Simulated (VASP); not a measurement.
# In (Pm-3m) in VASP: notebook

In is run at these levels: r2SCAN; tasks: relaxation of cell and atoms, single point.

All numbers are computed with VASP 6.6.1; they aren't measurements. Logs are shortened: lines on timing, memory, paths and dates and some standing lists are left out, and cuts for length are marked.

### Step 1. The cell of the first run

Symmetry: Pm-3m, No. 221, cubic system. Conventional cell: a = 3.060 Å, b = 3.060 Å, c = 3.060 Å, α = 90.00°, β = 90.00°, γ = 90.00°. Within 4.0 Å of In (site symmetry m-3m) lie 6 In at 3.06 Å.

This isn't the form of In at room conditions, which is tetragonal.

### Step 2. Relaxation of cell and atoms, r2SCAN, target pressure 10 GPa, at which the enthalpy is minimised

The input, POSCAR:

```
In
1.0
    3.0600000000      0.0000000000      0.0000000000
    0.0000000000      3.0600000000      0.0000000000
    0.0000000000      0.0000000000      3.0600000000
In
1
Direct
    0.0000000000      0.0000000000      0.0000000000
```

The input, INCAR.step1:

```
ALGO = Normal ; EDIFF = 1E-5
EDIFFG = -0.005 ; ENCUT = 550
GGA = PE ; GGA_COMPAT = F
IBRION = 2 ; ISIF = 3
ISMEAR = 1 ; LASPH = T
LCHARG = F ; LREAL = F
LWAVE = T ; NELM = 120
NELMIN = 4 ; NSW = 100
PREC = Accurate ; SIGMA = 0.1
```

The input, INCAR.step2:

```
ALGO = Normal ; EDIFF = 1E-7
EDIFFG = -0.01 ; ENCUT = 550
GGA_COMPAT = F ; IBRION = 2
ISIF = 3 ; ISMEAR = 1
ISTART = 1 ; LASPH = T
LCHARG = F ; LMIXTAU = T
LREAL = F ; LWAVE = F
METAGGA = R2SCAN ; NELM = 120
NELMIN = 4 ; NSW = 80
PREC = Accurate ; PSTRESS = 100.0
SIGMA = 0.1
```

The input, KPOINTS:

```
k-points
0
Gamma
  7 7 7
```

Potentials or basis: VASP PAW PBE potentials, release 64 (In_d).

Started as:

```
$ cat potpaw_PBE.64/In_d/POTCAR > POTCAR
$ cp INCAR.step1 INCAR
$ mpirun -np 1 vasp_std > vasp.out
$ cp INCAR.step2 INCAR
$ mpirun -np 1 vasp_std > vasp.out
```

OUTCAR:

```text
EDIFF = 1E-7
   EDIFFG = -0.01
   ENCUT = 550
   IBRION = 2
   ISIF = 3
   ISMEAR = 1
   ISTART = 1
   LASPH = T
   LREAL = F
   METAGGA = R2SCAN
   NELM = 120
   NELMIN = 4
   NSW = 80
   PREC = Accurate
   PSTRESS = 100.0

 ion  position               nearest neighbor table
   1  0.000  0.000  0.000-

  LATTYP: Found a simple cubic cell.
 ALAT       =     3.0600000000

  Lattice vectors:

 A1 = (   3.0600000000,   0.0000000000,   0.0000000000)
 A2 = (   0.0000000000,   3.0600000000,   0.0000000000)
 A3 = (   0.0000000000,   0.0000000000,   3.0600000000)

Analysis of symmetry for initial positions (statically):
=====================================================================
 Subroutine PRICEL returns:
 Original cell was already a primitive cell.

 Routine SETGRP: Setting up the symmetry group for a
 simple cubic supercell.

 Subroutine GETGRP returns: Found 48 space group operations
 (whereof 48 operations were pure point group operations)
 out of a pool of 48 trial point group operations.

The static configuration has the point symmetry O_h .

Analysis of symmetry for dynamics (positions and initial velocities):
=====================================================================
 Subroutine PRICEL returns:
 Original cell was already a primitive cell.

 Routine SETGRP: Setting up the symmetry group for a
 simple cubic supercell.

 Subroutine GETGRP returns: Found 48 space group operations
 (whereof 48 operations were pure point group operations)
 out of a pool of 48 trial point group operations.

The dynamic configuration has the point symmetry O_h .

 Subroutine INISYM returns: Found 48 space group operations
 (whereof 48 operations are pure point group operations),
 and found     1 'primitive' translations

----------------------------------------------------------------------------------------

                                     Primitive cell

  volume of cell :      28.6526

  direct lattice vectors                    reciprocal lattice vectors
     3.060000000  0.000000000  0.000000000     0.326797386  0.000000000  0.000000000
     0.000000000  3.060000000  0.000000000     0.000000000  0.326797386  0.000000000
     0.000000000  0.000000000  3.060000000     0.000000000  0.000000000  0.326797386
[... 63 lines left out ...]
   dimension x,y,z NGXF=    48 NGYF=   48 NGZF=   48
   ions per type =               1
   NGX,Y,Z   is equivalent  to a cutoff of  13.04, 13.04, 13.04 a.u.
   NGXF,Y,Z  is equivalent  to a cutoff of  26.08, 26.08, 26.08 a.u.
 SYSTEM =  unknown system
   PREC   = accura    normal or accurate (medium, high low for compatibility)
   ISTART =      1    job   : 0-new  1-cont  2-samecut
   ICHARG =      0    charge: 1-file 2-atom 10-const
   ISPIN  =      1    spin polarized calculation?
   LNONCOLLINEAR =      F non collinear calculations
   LSORBIT =      F    spin-orbit coupling
   LASPH  =      T    aspherical Exc in radial PAW
   ENCUT  =  550.0 eV  40.42 Ry    6.36 a.u.   5.85  5.85  5.85*2*pi/ulx,y,z
   NELM   =    120;   NELMIN=  4; NELMDL=  0     # of ELM steps
   EDIFF  = 0.1E-06   stopping-criterion for ELM
   LREAL  =      F    real-space projection
   EDIFFG = -.1E-01   stopping-criterion for IOM
   NSW    =     80    number of steps for IOM
   IBRION =      2    ionic relax: 0-MD 1-quasi-New 2-CG
   NFREE  =      1    steps in history (QN), initial steepest desc. (CG)
   ISIF   =      3    stress and relaxation
   ISYM   =      2    0-nonsym 1-usesym 2-fastsym
   POTIM  = 0.5000    time-step for ionic-motion
   TEBEG  =    0.0;   TEEND  =   0.0 temperature during run
   PSTRESS=  100.0 pullay stress
   NELECT =      13.0000    total number of electrons
   NUPDOWN=      -1.0000    fix difference up-down
   EMIN   =  10.00;   EMAX   =-10.00  energy-range for DOS
   EFERMI =   0.00;   METHOD = LEGACY
   ISMEAR =     1;   SIGMA  =   0.10  broadening in eV -4-tet -1-fermi 0-gaus
   EFERMI_NEDOS =   21; number of points for ismear=-14 and -15
   IALGO  =     38    algorithm
   IMIX   =      4    mixing-type and parameters
     AMIX     =   0.40;   BMIX     =  1.00
     AMIX_MAG =   1.60;   BMIX_MAG =  1.00
  volume/ion in A,a.u.               =      28.65       193.36
  Fermi-wavevector in a.u.,A,eV,Ry     =   1.257963  2.377205 21.530823  1.582471
  Thomas-Fermi vector in A             =   2.391596
   LORBIT       =      0    0 simple, 1 ext, 2 COOP (PROOUT), +10 PAW based schemes
   METAGGA = R2SCAN    functional components
   LHFCALC =     F    Hartree Fock is set to
   AEXX    =    0.0000 exact exchange contribution
   IVDW    =     0    specifies the selected vdW correction
   LEPSILON=     F    determine dielectric tensor
   LRPA    =     F    only Hartree local field effects (RPA)
 conjugate gradient relaxation of ions
 non-spin polarized calculation
 Methfessel and Paxton  Order N= 1 SIGMA  =   0.10
  energy-cutoff  :      550.00
  volume of cell :       28.65
 maximum number of plane-waves:       861
 NGX is ok and might be reduce to    24

--------------------------------------- Ionic step        1  -------------------------------------------

 number of electron      12.9999991 magnetization

 Free energy of the ion-electron system (eV)
  ---------------------------------------------------
  ext. energy  EPLUGINS =         0.00000000
  ---------------------------------------------------
  free energy    TOTEN  =       -22.53402341 eV

  energy without entropy =      -22.53168822  energy(sigma->0) =      -22.53324501

------------------------ aborting loop because EDIFF is reached ----------------------------------------

  FORCE on cell =-STRESS in cart. coord.  units (eV):
  Direction    XX          YY          ZZ          XY          YZ          ZX
  --------------------------------------------------------------------------------------
  -------------------------------------------------------------------------------------
  Total       -0.1823729     -0.1823729     -0.1823729     -0.0000000      0.0000000     -0.0000000
  in kB      -10.1978012    -10.1978012    -10.1978012     -0.0000000      0.0000000     -0.0000000
  external PRESSURE =    -110.1978012 kB  Pullay stress =     100.0000000 kB
[... 61 lines left out ...]
--------------------------------------- Ionic step        3  -------------------------------------------

 number of electron      13.0000004 magnetization

 Free energy of the ion-electron system (eV)
  ---------------------------------------------------
  ext. energy  EPLUGINS =         0.00000000
  ---------------------------------------------------
  free energy    TOTEN  =       -22.43258723 eV

  energy without entropy =      -22.43128583  energy(sigma->0) =      -22.43215343

 E-fermi :   8.4662     XC(G=0): -11.5252

 val. band max:        8.4390025420   @ k =   0.4286   0.2857   0.2857
 cond. band min:       8.7734850229   @ k =   0.4286   0.4286   0.4286
 fundamental gap:      0.3344824809
 Fermi energy:         8.4661942442

 k-point     1 :       0.0000    0.0000    0.0000
  band No.  band energies     occupation
      1      -7.5303      2.00000
      2      -7.5303      2.00000
      3      -6.3235      2.00000
      4      -6.3235      2.00000
      5      -6.3235      2.00000
      6      -2.2542      2.00000
      7      17.2584      0.00000
      8      17.2584      0.00000
      9      17.2584      0.00000
     10      20.7129      0.00000
[... 277 lines left out ...]
  energy  without entropy=      -22.4312858290  energy(sigma->0) =      -22.43215343

  enthalpy is  TOTEN    =       -20.9623603656 eV   P V=        1.4702268667

 reached required accuracy - stopping structural energy minimisation
```

OSZICAR.step1:

```text
N       E                     dE             d eps       ncg     rms          rms(c)
DAV:   1     0.755329025778E+02    0.75533E+02   -0.67547E+03   402   0.169E+03
DAV:   2     0.739248815616E+00   -0.74794E+02   -0.73628E+02   404   0.303E+02
DAV:   3    -0.239872270384E+01   -0.31380E+01   -0.31292E+01   474   0.692E+01
DAV:   4    -0.248330244505E+01   -0.84580E-01   -0.84551E-01   514   0.116E+01
[... 34 lines left out ...]
       N       E                     dE             d eps       ncg     rms          rms(c)
DAV:   1    -0.246404850885E+01    0.12648E-05   -0.41548E-06   206   0.458E-02    0.234E-03
DAV:   2    -0.246404844063E+01    0.68221E-07   -0.38972E-07   206   0.141E-02    0.175E-03
DAV:   3    -0.246404838759E+01    0.53037E-07   -0.10120E-07   206   0.554E-03    0.153E-03
DAV:   4    -0.246404828828E+01    0.99311E-07   -0.24919E-08   206   0.220E-03
   6 F= -.24640483E+01 E0= -.24629737E+01  d E =0.189379E-06
```

It took 98 s on 1 thread of Intel Xeon 8481C, shared host; peak memory 0.15 GiB.

Results:

- Free energy: -22.4326 eV
- Relaxed volume: 23.56 Å³/atom
- Relaxed cell: a = 2.867 Å, b = 2.867 Å, c = 2.867 Å, α = 90.00°, β = 90.00°, γ = 90.00°
- Space group after relaxing (to 0.1 Å): Pm-3m (No. 221)
- Energy change on relaxing (the run minimises the enthalpy): +101.4 meV/atom
- Ionic steps: 3
- Pressure after relaxing: 10.0 GPa
- Band gap on the k mesh: zero (an odd number of electrons rules out a gap without spin polarisation)

The path:
```tsv
step	energy change (eV)	largest force (eV/Å)	pressure (GPa)	volume (Å³)
1	0.0000	0.0000	-1.02	28.65
2	0.3242	0.0000	21.82	21.23
3	0.1014	0.0000	9.99	23.56
```

Final structure:
```yaml
crystal:
  lattice:
    - [2.86659, 0.00000, 0.00000]
    - [0.00000, 2.86659, 0.00000]
    - [0.00000, 0.00000, 2.86659]
  atoms:
    - { symbol: In, position: [0.00000, 0.00000, 0.00000] }
```

Caveat: the cell is relaxed towards a set pressure, so the run minimises the enthalpy, not the energy; the volume moved by over 15 % at a fixed basis, so the end points are rough; the PAW data sets were made with another functional, which shifts forces and pressure a little; spin-orbit coupling is left out, which moves the levels of the heavy elements.

### Step 3. Single point, r2SCAN

This run uses another cell than the first one, of 25.03 Å³/atom.

The input, POSCAR:

```
In
1.0
    2.9252847657      0.0000000000      0.0000000000
    0.0000000000      2.9252847657      0.0000000000
    0.0000000000      0.0000000000      2.9252847657
In
1
Direct
    0.0000000000      0.0000000000      0.0000000000
```

The input, INCAR.step1:

```
ALGO = Normal ; EDIFF = 1E-5
ENCUT = 550 ; GGA = PE
GGA_COMPAT = False ; ISMEAR = 1
LASPH = True ; LCHARG = False
LREAL = False ; LWAVE = True
NBANDS = 12 ; NELM = 120
PREC = Accurate ; SIGMA = 0.1
```

The input, INCAR.step2:

```
ALGO = Normal ; EDIFF = 1E-6
ENCUT = 550 ; GGA_COMPAT = False
ISIF = 2 ; ISMEAR = 1
ISTART = 1 ; LASPH = True
LCHARG = True ; LELF = True
LMIXTAU = True ; LREAL = False
LVHAR = True ; LWAVE = False
METAGGA = R2SCAN ; NBANDS = 12
NELM = 120 ; PREC = Accurate
SIGMA = 0.1
```

KPOINTS is that of step 2.

Potentials or basis: VASP PAW PBE potentials, release 64 (In_d).

Started as:

```
$ cat potpaw_PBE.64/In_d/POTCAR > POTCAR
$ cp INCAR.step1 INCAR
$ mpirun -np 1 vasp_std > vasp.out
$ cp INCAR.step2 INCAR
$ mpirun -np 1 vasp_std > vasp.out
```

OUTCAR:

```text
EDIFF = 1E-6
   ENCUT = 550
   ISIF = 2
   ISMEAR = 1
   ISTART = 1
   LASPH = True
   LREAL = False
   METAGGA = R2SCAN
   NELM = 120
   PREC = Accurate

 ion  position               nearest neighbor table
   1  0.000  0.000  0.000-

  LATTYP: Found a simple cubic cell.
 ALAT       =     2.9252847657

  Lattice vectors:

 A1 = (   2.9252847657,   0.0000000000,   0.0000000000)
 A2 = (   0.0000000000,   2.9252847657,   0.0000000000)
 A3 = (   0.0000000000,   0.0000000000,   2.9252847657)
[... 472 lines left out ...]
     10      15.4535      0.00000
     11      16.2799      0.00000
     12      16.2799      0.00000

------------------------ aborting loop because EDIFF is reached ----------------------------------------

  FORCE on cell =-STRESS in cart. coord.  units (eV):
  Direction    XX          YY          ZZ          XY          YZ          ZX
  --------------------------------------------------------------------------------------
  -------------------------------------------------------------------------------------
  Total        0.7962741      0.7962741      0.7962741     -0.0000000     -0.0000000      0.0000000
  in kB       50.9646119     50.9646119     50.9646119     -0.0000000     -0.0000000      0.0000000
  external PRESSURE =      50.9646119 kB  Pullay stress =       0.0000000 kB

 VOLUME and BASIS-vectors are now :
 -----------------------------------------------------------------------------
  energy-cutoff  :      550.00
  volume of cell :       25.03
      direct lattice vectors                 reciprocal lattice vectors
     2.925284766  0.000000000  0.000000000     0.341847061  0.000000000  0.000000000
     0.000000000  2.925284766  0.000000000     0.000000000  0.341847061  0.000000000
     0.000000000  0.000000000  2.925284766     0.000000000  0.000000000  0.341847061

 POSITION                                       TOTAL-FORCE (eV/Angst)
 -----------------------------------------------------------------------------------
      0.00000      0.00000      0.00000         0.000000      0.000000      0.000000
 -----------------------------------------------------------------------------------
    total drift:                                0.000000     -0.000000      0.000000

  FREE ENERGIE OF THE ION-ELECTRON SYSTEM (eV)
  ---------------------------------------------------
  free  energy   TOTEN  =       -22.4997359424 eV

  energy  without entropy=      -22.4988905328  energy(sigma->0) =      -22.49945414
```

OSZICAR.step1:

```text
N       E                     dE             d eps       ncg     rms          rms(c)
DAV:   1     0.821653501235E+02    0.82165E+02   -0.64364E+03   484   0.142E+03
DAV:   2     0.157437594773E+01   -0.80591E+02   -0.78384E+02   500   0.308E+02
DAV:   3    -0.233151393369E+01   -0.39059E+01   -0.38944E+01   572   0.669E+01
DAV:   4    -0.242064231444E+01   -0.89128E-01   -0.89080E-01   584   0.985E+00
DAV:   5    -0.242493799542E+01   -0.42957E-02   -0.42956E-02   660   0.189E+00    0.314E+00
DAV:   6    -0.239212024291E+01    0.32818E-01   -0.57535E-02   592   0.501E+00    0.150E+00
DAV:   7    -0.238682030767E+01    0.52999E-02   -0.16890E-02   644   0.253E+00    0.321E-01
DAV:   8    -0.238658820132E+01    0.23211E-03   -0.13351E-03   560   0.564E-01    0.274E-02
DAV:   9    -0.238660463806E+01   -0.16437E-04   -0.34403E-05   596   0.805E-02    0.238E-02
DAV:  10    -0.238660636038E+01   -0.17223E-05   -0.43239E-06   364   0.265E-02
   1 F= -.23866064E+01 E0= -.23864190E+01  d E =-.562086E-03
```

Run time: 23 s. Hardware: 1 thread of Intel Xeon (Emerald Rapids), shared host; peak memory 0.14 GiB.

What came out:

```yaml
Free_energy: -22.4997 eV
Pressure: 5.1 GPa
Band_gap_on_the_k_mesh: zero (an odd number of electrons rules out a gap without spin polarisation)
```

Levels at points of the mesh, in eV from the Fermi level:
```
           k point  band 4  band 5  band 6  band 7  band 8  band 9
(0.00, 0.00, 0.00)  -14.78  -14.78  -10.28    8.45    8.45    8.45
```

Caveat: the cell stands under pressure; the PAW data sets were made with another functional, which shifts forces and pressure a little; spin-orbit coupling is left out, which moves the levels of the heavy elements.

[end of part 1 of 2]

The gap in the log of VASP goes by the Fermi energy; the results here count the filled bands.